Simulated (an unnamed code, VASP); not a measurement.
# Hf2Si: VASP beside the unnamed code

```
Hf Si
1.0
    -3.27535    3.27535    2.58282
     3.27535   -3.27535    2.58282
     3.27535    3.27535   -2.58282
Hf Si
4 2
Direct
  0.84351 0.65649 0.50000
  0.34351 0.84351 0.18703
  0.15649 0.34351 0.50000
  0.25000 0.25000 0.00000
  0.75000 0.75000 0.00000
  0.65649 0.15649 0.81297
```

Change from the starting cell: input fault: two atoms' positions swapped.

Alike in both runs: task single point; functional r2SCAN; k mesh 10 × 10 × 10; occupations gaussian, width 0.1 eV; no spin polarisation.

```csv
,VASP,unnamed code
version,VASP 6.6.1,unnamed code
potentials or method,"VASP PAW PBE potentials, release 64 (Hf_pv, Si), cutoff 520 eV","scalar-relativistic, plane waves, PAW"
valence electrons in the cell,48,112
```

|  | VASP | unnamed code | unnamed code less VASP |
| --- | --- | --- | --- |
| gap on the k mesh at the Fermi level (eV) | none | none | - |
| pressure (GPa) | 6.6 | 6.9 | +0.34 |
| traceless stress, the component that is largest in VASP (GPa) | 2.77 | 2.77 | +0.003 |
| rms of the force components (eV/Å) | 0.362 | 0.363 | +0.0009 |

VASP's potentials were made for PBE, not for r2SCAN. Atom by atom the forces differ by 0.005 eV/Å (rms over components). A gap of «none» marks a metal or a gap that the smearing closes. The functional is the same, so the differences come from potentials, cutoffs and numerics. VASP's potentials hold 48 valence electrons a cell and the unnamed code's 112, so a difference there can come from the potentials and not from the codes.

Spin-orbit coupling is off throughout.

Run times:

|  | VASP | unnamed code |
| --- | --- | --- |
| wall time | not given | 8.6 min |
| run on | 1 MPI rank | 1 thread |
| processor | AMD EPYC 7R13 (Zen 3) | virtual AMD Turin (Zen 5) |
| GPUs | 1 NVIDIA H100 GPU | none |
| launch command | `mpirun -np 1 vasp_std > vasp.out` | `dft run input.yaml --threads 1 --pin off --max-ram 2560MiB --backend cpu --events-out ev --progress --plain --runs-dir out` |

Each run was timed once on a shared host, so it is rough. A time includes anything else that the run computed. The unnamed code was a development build.
